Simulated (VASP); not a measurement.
Runs of VASP 6.6.1 on YMg5. The structure is hexagonal, space group P-62m (No. 189). The conventional cell has a = 5.733 Å, b = 5.733 Å, c = 5.151 Å, α = 90.00°, β = 90.00°, γ = 120.00°. Y (site symmetry -62m) has 12 Mg at 3.31 Å within 4.3 Å. Mg (site symmetry m2m) has 10 Mg at 3.16 to 3.59 Å and 2 Y at 3.31 Å within 4.2 Å. Within 4.2 Å of Mg (site symmetry -6) lie 9 Mg at 3.16 to 3.31 Å and 3 Y at 3.31 Å. 

| k mesh | gap on the mesh (eV) | pressure (GPa) | largest force (eV/Å) |
| --- | --- | --- | --- |
| 3 × 3 × 3 | none | -2.8 | 0.07 |
| 5 × 5 × 5 | none | -2.5 | 0.02 |
| 4 × 4 × 4 | none | (a) | - |
| 2 × 2 × 2 | none | -2.3 | 0.03 |
| 6 × 6 × 6 | none | -2.5 | 0.03 |

Alike in all rows: task single point; level LDA; potentials or basis VASP PAW LDA potentials, release 64 (Y_sv, Mg); no spin polarisation; cell as given; cutoff (eV) 600; smearing fermi-dirac 0.1 eV.

Task: Estimate the missing entries.

Result: (a) -2.6.

Caveats: some runs use coarse meshes.

A k mesh can miss the band edges, and the runs leave out spin-orbit coupling on Y.

A gap of «none» marks levels without a gap at the run's occupations.

Run times: 5 timed runs behind this (LDA single point; inputs of 6 atoms) took 22 s to 1.9 min of wall time each (median 43 s), on one MPI rank of Intel Xeon Platinum 8259CL (Skylake/Cascade Lake). Launch command: `mpirun -np 1 vasp_std > vasp.out`. The hosts were shared with other jobs.
